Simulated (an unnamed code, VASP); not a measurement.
# Al3GaN4 in VASP and in the unnamed code

```
CELL_PARAMETERS angstrom
-2.37038 2.37038 4.74076
2.37038 -2.37038 4.74076
2.37038 2.37038 -4.74076
ATOMIC_POSITIONS crystal
Al 0.00000 0.00000 0.00000
Al 0.25000 0.75000 0.50000
Al 0.75000 0.25000 0.50000
Ga 0.50000 0.50000 0.00000
N 0.75000 0.75000 0.00000
N 0.25000 0.25000 0.00000
N 0.50000 0.00000 0.50000
N 0.00000 0.50000 0.50000
```

Alike in both runs: task single point; functional PBE; k mesh 6 × 6 × 6; occupations gaussian, width 0.1 eV; no spin polarisation.

```csv
,VASP,unnamed code
version,VASP 6.6.1,unnamed code
potentials or method,"VASP PAW PBE potentials, release 64 (Al, Ga_d, N), cutoff 520 eV","scalar-relativistic, plane waves, PAW"
valence electrons in the cell,42,42
```

|  | VASP | unnamed code | unnamed code less VASP |
| --- | --- | --- | --- |
| gap on the k mesh at the Fermi level (eV) | none | none | - |
| rms of the force components (eV/Å) | 0.118 | 0.116 | -0.0026 |

Atom by atom the forces differ by 0.003 eV/Å (rms over components). A gap of «none» marks a metal or a gap that the smearing closes.

Cost of the runs:

- unnamed code: 5.5 s of wall time on 1 thread of an Intel Xeon at 2.7 GHz, started by `dft run input.yaml --threads 1 --pin off --max-ram 2560MiB --backend cpu --events-out ev --progress --plain --runs-dir out`.

Each run was timed once on a shared host, so it is rough. A run may also have computed things that aren't shown. The unnamed code was a development build. These times show the scale of the cost.
